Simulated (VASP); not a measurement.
Input of a VASP 6.6.1 run:

INCAR

```
  ALGO = Normal
  EDIFF = 1E-6
  ENCUT = 520
  GGA = PS
  ISIF = 2
  ISMEAR = -1
  LASPH = True
  LCHARG = False
  LREAL = False
  LWAVE = False
  NBANDS = 25
  NELM = 100
  PREC = Accurate
  SIGMA = 0.19
```

File KPOINTS:

```
k-points
0
Gamma
  4 4 4
```

Contents of POSCAR:

```
LaCuTe2
1.0
    2.2218000000      1.2827570000      6.7010650000
   -2.2218000000      1.2827570000      6.7010650000
    0.0000000000     -2.5655140000      6.7010650000
Cu La Te
1 1 2
Direct
    0.9545327174     -0.0078140285      0.0435706159
    0.4939267240      0.5030459066      0.4982910328
    0.2534495587      0.2893834862      0.2235563276
    0.7343491232      0.7028179323      0.7730155051
```

Potentials or basis: VASP PAW PBE potentials, release 64 (Cu, La, Te).

The run is started by

```bash
$ cat potpaw_PBE.64/Cu/POTCAR potpaw_PBE.64/La/POTCAR potpaw_PBE.64/Te/POTCAR > POTCAR
$ mpirun -np 1 vasp_std > vasp.out
```

**Question.** Estimate the band gap on the k mesh.

**Answer.** 0.66 eV (least direct gap 1.26 eV).

**Question.** Estimate the pressure.

**Answer.** -0.3 GPa.

Stress tensor (GPa, compression positive):
```
-2.12  0.98  1.04
 0.98  1.53 -2.32
 1.04 -2.32 -0.34
```

Caveat: the atoms stand as in a frame of molecular dynamics; the PAW data sets were made with another functional, which shifts forces and pressure a little; spin-orbit coupling is left out, which moves the levels of the heavy elements. A k mesh can miss the band edges.

Cost: the PBEsol single point behind this (4 atoms in its input) took 7.9 min of wall time on one MPI rank of Intel Xeon Platinum 8259CL (Skylake/Cascade Lake). The host was shared with other jobs, which can slow a run.
